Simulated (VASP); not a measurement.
# Nd3Si2I (P-3m1) in VASP: further runs

The runs below take Nd3Si2I through relaxation of cell and atoms, single point, with PBE.

Everything below comes from runs of VASP 6.6.1. Logs are shortened: lines on timing, memory, paths and dates and some standing lists are left out, and cuts for length are marked.

### 1 The cell of the first run

Symmetry: P-3m1, No. 164, trigonal system. Conventional cell: a = 4.017 Å, b = 4.017 Å, c = 10.305 Å, α = 90.00°, β = 90.00°, γ = 120.00°. Within 3.5 Å of Nd (site symmetry 3m) lie 3 Si at 2.68 Å and 3 I at 3.16 Å. Within 3.8 Å of Nd (site symmetry -3m) lie 6 Si at 2.86 Å and 6 Nd at 3.80 Å. Si (site symmetry 3m) has 6 Nd at 2.68 to 2.86 Å within 3.5 Å. I (site symmetry -3m) has 6 Nd at 3.16 Å and 6 I at 4.02 Å and 6 Si at 4.19 Å within 4.2 Å.

The cell was generated, and may not be a known phase.

### 2 Relaxation of cell and atoms, PBE

File INCAR:

```
SYSTEM = Nd3Si2I
PREC = Accurate ; ENCUT = 500
EDIFF = 1E-7 ; ISMEAR = 0
SIGMA = 0.15 ; LREAL = .False.
LASPH = .True. ; NELM = 200
ALGO = Normal ; ISIF = 3
LWAVE = .False. ; LCHARG = .False.
GGA = PE ; IBRION = 2
NSW = 36 ; EDIFFG = -0.08
GGA_COMPAT = .False. ; NELMIN = 4
LMAXMIX = 6
```

File KPOINTS:

```
regular mesh
0
Gamma
  4 4 2
  0 0 0
```

File POSCAR:

```
Nd3Si2I
1.0
    4.0165171300      0.0000000000      0.0000000000
   -2.0082585700      3.4784058700      0.0000000000
    0.0000000000      0.0000000000     10.3052497500
Nd Si I
3 2 1
Direct
    0.3333333300      0.6666666700      0.2081069900
    0.0000000000      0.0000000000      0.5000000000
    0.6666666700      0.3333333300      0.7918930100
    0.3333333300      0.6666666700      0.6618250000
    0.6666666700      0.3333333300      0.3381750000
    0.0000000000      0.0000000000      0.0000000000
```

Potentials or basis: VASP PAW PBE potentials, release 64 (Nd_3, Si, I), 4f in core.

Command:

```bash
$ cat potpaw_PBE.64/Nd_3/POTCAR potpaw_PBE.64/Si/POTCAR potpaw_PBE.64/I/POTCAR > POTCAR
$ mpirun -np 1 vasp_std > vasp.out
```

OUTCAR:

```text
SYSTEM = Nd3Si2I
   PREC = Accurate
   ENCUT = 500
   EDIFF = 1E-7
   ISMEAR = 0
   LREAL = .False.
   LASPH = .True.
   NELM = 200
   ISIF = 3
   GGA = PE
   IBRION = 2
   NSW = 36
   EDIFFG = -0.08
   NELMIN = 4

 ion  position               nearest neighbor table
   1  0.333  0.667  0.208-   5 2.68   5 2.68   5 2.68   6 3.16   6 3.16   6 3.16   2 3.80   2 3.80
                             2 3.80
   2  0.000  0.000  0.500-   4 2.86   5 2.86   5 2.86   4 2.86   5 2.86   4 2.86   1 3.80   3 3.80
                             1 3.80   3 3.80   3 3.80   1 3.80
   3  0.667  0.333  0.792-   4 2.68   4 2.68   4 2.68   6 3.16   6 3.16   6 3.16   2 3.80   2 3.80
                             2 3.80
   4  0.333  0.667  0.662-   3 2.68   3 2.68   3 2.68   2 2.86   2 2.86   2 2.86
   5  0.667  0.333  0.338-   1 2.68   1 2.68   1 2.68   2 2.86   2 2.86   2 2.86
   6  0.000  0.000  0.000-   1 3.16   3 3.16   3 3.16   1 3.16   3 3.16   1 3.16

  LATTYP: Found a hexagonal cell.
 ALAT       =     4.0165171300
 C/A-ratio  =     2.5657178636

  Lattice vectors:

 A1 = (   4.0165171300,   0.0000000000,   0.0000000000)
 A2 = (  -2.0082585700,   3.4784058700,   0.0000000000)
 A3 = (   0.0000000000,   0.0000000000,  10.3052497500)

Analysis of symmetry for initial positions (statically):
=====================================================================
 Subroutine PRICEL returns:
 Original cell was already a primitive cell.

 Routine SETGRP: Setting up the symmetry group for a
 hexagonal supercell.

 Subroutine GETGRP returns: Found 12 space group operations
 (whereof 12 operations were pure point group operations)
 out of a pool of 24 trial point group operations.

The static configuration has the point symmetry D_3d.

Analysis of symmetry for dynamics (positions and initial velocities):
=====================================================================
 Subroutine PRICEL returns:
 Original cell was already a primitive cell.

 Routine SETGRP: Setting up the symmetry group for a
 hexagonal supercell.

 Subroutine GETGRP returns: Found 12 space group operations
 (whereof 12 operations were pure point group operations)
 out of a pool of 24 trial point group operations.

The dynamic configuration has the point symmetry D_3d.

 Subroutine INISYM returns: Found 12 space group operations
 (whereof 12 operations are pure point group operations),
 and found     1 'primitive' translations

----------------------------------------------------------------------------------------

                                     Primitive cell

  volume of cell :     143.9754

  direct lattice vectors                    reciprocal lattice vectors
     4.016517130  0.000000000  0.000000000     0.248971925  0.143744008  0.000000000
    -2.008258570  3.478405870  0.000000000     0.000000000  0.287488015  0.000000000
     0.000000000  0.000000000 10.305249750     0.000000000  0.000000000  0.097037920

  length of vectors
     4.016517130  4.016517133 10.305249750     0.287488016  0.287488015  0.097037920

  position of ions in fractional coordinates (direct lattice)
     0.333333330  0.666666670  0.208106990
     0.000000000  0.000000000  0.500000000
     0.666666670  0.333333330  0.791893010
     0.333333330  0.666666670  0.661825000
     0.666666670  0.333333330  0.338175000
     0.000000000  0.000000000  0.000000000

  ion indices of the primitive-cell ions
   primitive index   ion index
                 1           1
                 2           2
                 3           3
                 4           4
                 5           5
                 6           6

----------------------------------------------------------------------------------------

 KPOINTS: regular mesh

Automatic generation of k-mesh.
 Grid dimensions read from file:
 generate k-points for:    4    4    2

 Generating k-lattice:

  Cartesian coordinates                     Fractional coordinates (reciprocal lattice)
     0.062242981  0.035936002  0.000000000     0.250000000  0.000000000  0.000000000
     0.000000000  0.071872004  0.000000000     0.000000000  0.250000000  0.000000000
     0.000000000  0.000000000  0.048518960     0.000000000  0.000000000  0.500000000

  Length of vectors
     0.071872004  0.071872004  0.048518960

  Shift w.r.t. Gamma in fractional coordinates (k-lattice)
     0.000000000  0.000000000  0.000000000

 Subroutine IBZKPT returns following result:
 ===========================================

 Found      8 irreducible k-points:

 Following reciprocal coordinates:
            Coordinates               Weight
  0.000000  0.000000  0.000000      1.000000
  0.250000 -0.000000  0.000000      6.000000
  0.500000 -0.000000  0.000000      3.000000
  0.250000  0.250000  0.000000      6.000000
  0.000000  0.000000  0.500000      1.000000
  0.250000 -0.000000  0.500000      6.000000
  0.500000 -0.000000  0.500000      3.000000
  0.250000  0.250000  0.500000      6.000000
   k-points           NKPTS =      8   k-points in BZ     NKDIM =      8   number of bands    NBANDS=     28
   number of dos      NEDOS =    301   number of ions     NIONS =      6
   total plane-waves  NPLWV =  72000
   dimension x,y,z NGX =    30 NGY =   30 NGZ =   80
   dimension x,y,z NGXF=    60 NGYF=   60 NGZF=  160
   ions per type =               3   2   1
   NGX,Y,Z   is equivalent  to a cutoff of  12.42, 12.42, 12.91 a.u.
   NGXF,Y,Z  is equivalent  to a cutoff of  24.83, 24.83, 25.81 a.u.
 SYSTEM =  Nd3Si2I
   PREC   = accura    normal or accurate (medium, high low for compatibility)
   ISTART =      0    job   : 0-new  1-cont  2-samecut
   ICHARG =      2    charge: 1-file 2-atom 10-const
   ISPIN  =      1    spin polarized calculation?
   LNONCOLLINEAR =      F non collinear calculations
   LSORBIT =      F    spin-orbit coupling
   LASPH  =      T    aspherical Exc in radial PAW
   ENCUT  =  500.0 eV  36.75 Ry    6.06 a.u.   7.32  7.32 18.79*2*pi/ulx,y,z
   NELM   =    200;   NELMIN=  4; NELMDL= -5     # of ELM steps
   EDIFF  = 0.1E-06   stopping-criterion for ELM
   LREAL  =      F    real-space projection
   EDIFFG = -.8E-01   stopping-criterion for IOM
   NSW    =     36    number of steps for IOM
   IBRION =      2    ionic relax: 0-MD 1-quasi-New 2-CG
   NFREE  =      1    steps in history (QN), initial steepest desc. (CG)
   ISIF   =      3    stress and relaxation
   ISYM   =      2    0-nonsym 1-usesym 2-fastsym
   POTIM  = 0.5000    time-step for ionic-motion
   TEBEG  =    0.0;   TEEND  =   0.0 temperature during run
   PSTRESS=    0.0 pullay stress
   NELECT =      48.0000    total number of electrons
   NUPDOWN=      -1.0000    fix difference up-down
   EMIN   =  10.00;   EMAX   =-10.00  energy-range for DOS
   EFERMI =   0.00;   METHOD = LEGACY
   ISMEAR =     0;   SIGMA  =   0.15  broadening in eV -4-tet -1-fermi 0-gaus
   EFERMI_NEDOS =   21; number of points for ismear=-14 and -15
   IALGO  =     38    algorithm
   IMIX   =      4    mixing-type and parameters
     AMIX     =   0.40;   BMIX     =  1.00
     AMIX_MAG =   1.60;   BMIX_MAG =  1.00
  volume/ion in A,a.u.               =      24.00       161.93
  Fermi-wavevector in a.u.,A,eV,Ry     =   1.135165  2.145151 17.532471  1.288600
  Thomas-Fermi vector in A             =   2.271870
   LORBIT       =      0    0 simple, 1 ext, 2 COOP (PROOUT), +10 PAW based schemes
   GGA     = PE    functional components
   LHFCALC =     F    Hartree Fock is set to
   AEXX    =    0.0000 exact exchange contribution
   IVDW    =     0    specifies the selected vdW correction
   LEPSILON=     F    determine dielectric tensor
   LRPA    =     F    only Hartree local field effects (RPA)
 conjugate gradient relaxation of ions
 non-spin polarized calculation
 Gauss-broadening in eV      SIGMA  =   0.15
  energy-cutoff  :      500.00
  volume of cell :      143.98
 maximum number of plane-waves:      3686
 NGX is ok and might be reduce to    30
   NGX = 15   NGY = 15   NGZ = 37

--------------------------------------- Ionic step        1  -------------------------------------------

 number of electron      47.9999998 magnetization

 Free energy of the ion-electron system (eV)
  ---------------------------------------------------
  ext. energy  EPLUGINS =         0.00000000
  ---------------------------------------------------
  free energy    TOTEN  =       -29.39680322 eV

  energy without entropy =      -29.35854255  energy(sigma->0) =      -29.37767289

 E-fermi :   5.7579     XC(G=0): -10.4490

 val. band max:        5.6912571864   @ k =   0.2500  -0.0000   0.5000
 cond. band min:       5.7714741678   @ k =   0.5000  -0.0000   0.5000
 fundamental gap:      0.0802169814
 Fermi energy:         5.7579422092

 k-point     1 :       0.0000    0.0000    0.0000
  band No.  band energies     occupation
      1     -31.2911      2.00000
      2     -31.2871      2.00000
      3     -30.3612      2.00000
      4     -12.9971      2.00000
      5     -12.8532      2.00000
      6     -12.4188      2.00000
[... 274 lines left out ...]
  energy  without entropy=      -29.3585425477  energy(sigma->0) =      -29.37767289

--------------------------------------- Ionic step        2  -------------------------------------------

 number of electron      47.9999998 magnetization

 E-fermi :   3.3712     XC(G=0):  -8.7679

 val. band max:        3.3449953753   @ k =   0.5000  -0.0000   0.0000
 cond. band min:       3.3912600391   @ k =   0.5000  -0.0000   0.5000
 fundamental gap:      0.0462646638
 Fermi energy:         3.3711877778

 k-point     1 :       0.0000    0.0000    0.0000
  band No.  band energies     occupation
      1     -35.3592      2.00000
      2     -35.3589      2.00000
      3     -34.5562      2.00000
      4     -16.5204      2.00000
      5     -16.4909      2.00000
      6     -16.3508      2.00000
[... 310 lines left out ...]
  FREE ENERGIE OF THE ION-ELECTRON SYSTEM (eV)
  ---------------------------------------------------
  free  energy   TOTEN  =       -31.3129090537 eV

  energy  without entropy=      -31.2723106929  energy(sigma->0) =      -31.29260987

[... ionic steps 4 to 8 ...]

--------------------------------------- Ionic step        9  -------------------------------------------

 number of electron      48.0000003 magnetization

------------------------ aborting loop because EDIFF is reached ----------------------------------------

  FORCE on cell =-STRESS in cart. coord.  units (eV):
  Direction    XX          YY          ZZ          XY          YZ          ZX
  --------------------------------------------------------------------------------------
  -------------------------------------------------------------------------------------
  Total       -0.1690647     -0.1690647     -0.0748147      0.0000000      0.0000000     -0.0000000
  in kB       -1.4898930     -1.4898930     -0.6593094      0.0000000      0.0000000     -0.0000000
  external PRESSURE =      -1.2130318 kB  Pullay stress =       0.0000000 kB
[... 65 lines left out ...]
  energy  without entropy=      -31.3095168179  energy(sigma->0) =      -31.32642463

--------------------------------------- Ionic step       11  -------------------------------------------

 number of electron      48.0000003 magnetization

 Free energy of the ion-electron system (eV)
  ---------------------------------------------------
  ext. energy  EPLUGINS =         0.00000000
  ---------------------------------------------------
  free energy    TOTEN  =       -31.34443114 eV

  energy without entropy =      -31.31067606  energy(sigma->0) =      -31.32755360

 E-fermi :   4.2046     XC(G=0):  -9.4124

 val. band max:        4.1341715080   @ k =   0.2500  -0.0000   0.5000
 cond. band min:       4.2929381578   @ k =   0.5000  -0.0000   0.0000
 fundamental gap:      0.1587666499
 Fermi energy:         4.2046014611

 k-point     1 :       0.0000    0.0000    0.0000
  band No.  band energies     occupation
      1     -33.7216      2.00000
      2     -33.7209      2.00000
      3     -32.9605      2.00000
      4     -15.0269      2.00000
      5     -14.9859      2.00000
      6     -14.7653      2.00000
[... 270 lines left out ...]
  FREE ENERGIE OF THE ION-ELECTRON SYSTEM (eV)
  ---------------------------------------------------
  free  energy   TOTEN  =       -31.3444311424 eV

  energy  without entropy=      -31.3106760606  energy(sigma->0) =      -31.32755360

 reached required accuracy - stopping structural energy minimisation
```

Run time: 3.8 min. Hardware: 1 thread of AMD EPYC 9R45 (Zen 5), shared host; peak memory 0.25 GiB.

What came out:

| Quantity | Value |
| --- | --- |
| Free energy | -31.3444 eV |
| Relaxed volume | 30.38 Å³/atom |
| Relaxed cell | a = 4.327 Å, b = 4.327 Å, c = 11.244 Å, α = 90.00°, β = 90.00°, γ = 120.00° |
| Space group after relaxing (to 0.1 Å) | P-3m1 (No. 164) |
| Energy gained by relaxing | 324.6 meV/atom |
| Ionic steps | 11 |
| Pressure after relaxing | -0.2 GPa |
| Largest force after relaxing | 0.075 eV/Å |
| Band gap on the k mesh | zero (bands 24 and 25 overlap by 0.21 eV) |

Forces on the atoms (eV/Å):
```
Nd   0.000  0.000  0.075
Nd   0.000  0.000  0.000
Nd   0.000  0.000 -0.075
Si   0.000  0.000 -0.035
Si   0.000  0.000  0.035
I    0.000  0.000  0.000
```

Step by step:
```
step  energy change (eV)  largest force (eV/Å)  pressure (GPa)  volume (Å³)
   1              0.0000                2.0945           19.75       143.98
   2             -0.8607                1.4513           -7.14       214.84
   3             -1.9161                0.4073           -0.06       179.16
   4             -1.9169                0.3737            0.19       178.40
   5             -1.9164                0.3401            0.43       177.67
   6             -1.9307                0.2518            0.33       178.70
   7             -1.9440                0.1176            0.12       180.89
   8             -1.9440                0.1294            0.10       181.01
   9             -1.9461                0.0839           -0.12       181.81
  10             -1.9465                0.0858           -0.30       182.44
  11             -1.9476                0.0747           -0.24       182.30
```

Final structure:
```
Nd Si I
1.0
     4.32680    0.00000    0.00000
    -2.16340    3.74712    0.00000
     0.00000    0.00000   11.24378
Nd Si I
3 2 1
Direct
  0.33333 0.66667 0.20807
  0.00000 0.00000 0.50000
  0.66667 0.33333 0.79193
  0.33333 0.66667 0.65944
  0.66667 0.33333 0.34056
  0.00000 0.00000 0.00000
```

Caveat: the k points lie up to 0.42 Å⁻¹ apart in the final cell; the volume moved by over 15 % at a fixed basis, so the end points are rough; spin-orbit coupling is left out, which moves the levels of the heavy elements; the 4f electrons are frozen in the core, so they carry no moment and show no levels; the run has no spin polarisation; the relaxation stopped at a loose force limit of 0.08 eV/Å, so its end isn't a converged minimum. Spin polarisation is off, so any magnetic state and its effect on volume and gap are missing.

### 3 Single point, PBE

This run uses another cell than the first one, of 26.70 Å³/atom.

File INCAR:

```
PREC = Accurate
ENCUT = 500
EDIFF = 1E-6
ISMEAR = 0
SIGMA = 0.1
LREAL = F
LASPH = T
NELM = 200
ALGO = Normal
ISIF = 2
LWAVE = F
LCHARG = F
GGA = PE
NBANDS = 33
GGA_COMPAT = F
LMAXMIX = 6
```

File KPOINTS:

```
regular mesh
0
Gamma
  6 6 6
```

File POSCAR:

```
Nd3Si2I
1.0
    5.4785836471      0.0000000000      0.0000000000
   -2.7392918235      4.7445926152      0.0000000000
    0.0000000000      0.0000000000      6.1632498389
Nd Si I
3 2 1
Direct
    0.3333333333      0.6666666667      0.7118648836
    0.6666666667      0.3333333333      0.2881351164
    0.0000000000      0.0000000000      0.0000000000
    0.3333333333      0.6666666667      0.2003884815
    0.6666666667      0.3333333333      0.7996115185
    0.0000000000      0.0000000000      0.5000000000
```

Potentials or basis: VASP PAW PBE potentials, release 64 (Nd_3, Si, I), 4f in core.

Command:

```bash
$ cat potpaw_PBE.64/Nd_3/POTCAR potpaw_PBE.64/Si/POTCAR potpaw_PBE.64/I/POTCAR > POTCAR
$ mpirun -np 1 vasp_std > vasp.out
```

It took 2.5 min on 1 thread of Intel Xeon Platinum 8259CL at 2.50GHz (Skylake/Cascade Lake), shared host; peak memory 0.34 GiB.

Results (log left out):

| Quantity | Value |
| --- | --- |
| Free energy | -29.5413 eV |
| Pressure | 0.1 GPa |
| Largest force | 0.013 eV/Å |
| Band gap on the k mesh | zero (bands 24 and 25 overlap by 0.27 eV) |

Forces in eV/Å, atoms in the order of the input:
```
Nd   0.000  0.000  0.006
Nd   0.000  0.000 -0.006
Nd   0.000  0.000  0.000
Si   0.000  0.000 -0.013
Si   0.000  0.000  0.013
I    0.000  0.000  0.000
```

Stress tensor (GPa, compression positive):
```
0.04 0.00 0.00
0.00 0.04 0.00
0.00 0.00 0.21
```

Levels at points of the mesh, in eV from the Fermi level:
```
           k point  band 22  band 23  band 24  band 25  band 26  band 27
(0.00, 0.00, 0.00)    -0.89    -0.89     0.11     0.11     1.00     1.16
(0.50, 0.00, 0.00)    -0.86    -0.61     0.00     0.11     0.54     0.72
(0.00, 0.00, 0.50)    -1.62    -1.62    -1.34     0.69     0.69     1.75
(0.50, 0.00, 0.50)    -0.96    -0.91    -0.78     0.34     0.56     1.61
```

Caveat: spin-orbit coupling is left out, which moves the levels of the heavy elements; the 4f electrons are frozen in the core, so they carry no moment and show no levels; the run has no spin polarisation.

[end of part 1 of 2]

The gap in the log of VASP goes by the Fermi energy; the results here count the filled bands.